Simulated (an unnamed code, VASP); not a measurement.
One calculation of As2CO3, two programs

```
As C O
1.0
     4.11114    0.00000    0.00000
    -2.05557    3.56035    0.00000
     0.00000    0.00000    6.57476
As C O
2 1 3
Cartesian
  2.0556 1.1868 4.8951
  0.0000 2.3736 1.6797
  0.0000 0.0000 0.0000
  0.0000 0.0000 3.2874
  2.0556 1.1868 2.3231
  0.0000 2.3736 4.2516
```

Change from the starting cell: species swapped into the Li3NdSb2 type (P-3m1, No. 164).

Alike in both runs: task single point; functional PBE; k mesh 6 × 6 × 4; occupations gaussian, width 0.1 eV; no spin polarisation.

```csv
,VASP,unnamed code
version,VASP 6.6.1,unnamed code
potentials or method,"VASP PAW PBE potentials, release 64 (As, C, O)","scalar-relativistic, plane waves, PAW"
plane-wave cutoff (eV),520,420
valence electrons in the cell,32,52
```

|  | VASP | unnamed code | unnamed code less VASP |
| --- | --- | --- | --- |
| gap on the k mesh at the Fermi level (eV) | none | none | - |
| pressure (GPa) | -23.1 | -22.9 | +0.13 |
| traceless stress, the component that is largest in VASP (GPa) | 0.05 | 0.03 | -0.021 |
| rms of the force components (eV/Å) | 0.606 | 0.606 | 0.0000 |

Atom by atom the forces differ by 0.000 eV/Å (rms over components). A gap of «none» marks a metal or a gap that the smearing closes. VASP's potentials hold 32 valence electrons a cell and the unnamed code's 52, so a difference there can come from the potentials and not from the codes.

How long it took:

|  | VASP | unnamed code |
| --- | --- | --- |
| wall time | not given | 7.6 s |
| run on | 1 core | 1 thread |
| processor | Intel Xeon 6975P-C (Granite Rapids) | Arm Neoverse N1 |
| launch command | `mpirun -np 1 vasp_std > vasp.out` | `dft run input.yaml --threads 1 --pin off --max-ram 2560MiB --backend cpu --events-out ev --progress --plain --runs-dir out` |

Each time is that of a single run on a shared host, so it is rough. A time includes anything else that the run computed. The unnamed code was a development build.
